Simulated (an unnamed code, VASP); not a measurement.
# One calculation of Sb, two programs

INCAR

```
ALGO     = Normal         # electronic algorithm
EDIFF    = 1E-8           # SCF threshold, eV
ENCUT    = 520            # plane-wave cutoff, eV
GGA      = PE             # functional
ISIF     = 2              # what is computed and relaxed
ISMEAR   = -1             # smearing method
LASPH    = True           # aspherical terms in the spheres
LCHARG   = False          # write CHGCAR
LEFG     = True         
LREAL    = False          # projectors in reciprocal space
LWAVE    = False          # write WAVECAR
NBANDS   = 8              # bands
NELM     = 100            # most SCF steps
PREC     = Accurate       # precision mode
SIGMA    = 0.05           # smearing width, eV
```

KPOINTS

```
k-points
0
Gamma
  19 19 19
```

The input POSCAR:

```
Sb
1.0
   -1.4452250000      1.5196250000      2.4800000000
    1.5196250000     -1.4452250000      2.4800000000
    1.4903750000      1.4903750000     -2.4348500000
Sb
1
Direct
    0.0000000000      0.0000000000      0.0000000000
```

Input for the unnamed code:

```yaml
crystal:
  lattice:
    - [-1.445225, 1.519625, 2.48]
    - [1.519625, -1.445225, 2.48]
    - [1.490375, 1.490375, -2.43485]
  atoms:
    - { symbol: Sb, position: [0.0, 0.0, 0.0] }
kpoints:
  mp_grid: { grid: [19, 19, 19] }
scf:
  occupations: { method: fermi_dirac, width: 0.05 }
hamiltonian:
  xc: pbe
  pseudopotentials: { kind: paw }
output:
  forces: true
  stress: true
  eigenvalues: true
  efg: { contact_densities: true }
```

Change from the starting cell: equal xy, yz and zx shear strains of +3 %, PAW files.

Alike in both runs: task electric field gradients; functional PBE; k mesh 19 × 19 × 19; occupations fermi-dirac, width 0.05 eV; no spin polarisation.

```csv
,VASP,unnamed code
version,VASP 6.6.1,unnamed code
potentials or method,"VASP PAW PBE potentials, release 64 (Sb)","PAW with the unnamed code's default frozen-core files, scalar-relativistic"
plane-wave cutoff (eV),520,420
valence electrons in the cell,5,15
```

The unnamed code gave:

- pressure (GPa): 19.5
- traceless stress, the component that is largest in VASP (GPa): 1.13
- size of Vzz on the site where it differs most (V/Å²): 36.9

Problem. What did VASP give for the same quantities?

Solution. Pressure (GPa): 19.4; traceless stress, the component that is largest in VASP (GPa): 1.14; size of Vzz on the site where it differs most (V/Å²): 36.5.

VASP's potentials hold 5 valence electrons a cell and the unnamed code's 15, so a difference there can come from the potentials and not from the codes.

Spin-orbit coupling is off throughout.

Cost of the runs:

|  | unnamed code | VASP |
| --- | --- | --- |
| wall time | 13 s | not given |
| run on | 1 thread | 1 core |
| processor | Intel Xeon 6975P-C (Granite Rapids) | virtual AMD Turin |
| launch command | `dft run input.yaml --threads 1 --pin off --max-ram 2048MiB --backend cpu --events-out ev --progress --plain --runs-dir out` | `mpirun -np 1 vasp_std > vasp.out` |

Each time is that of a single run on a shared host, so it is rough. A time includes anything else that the run computed. The unnamed code was a development build.
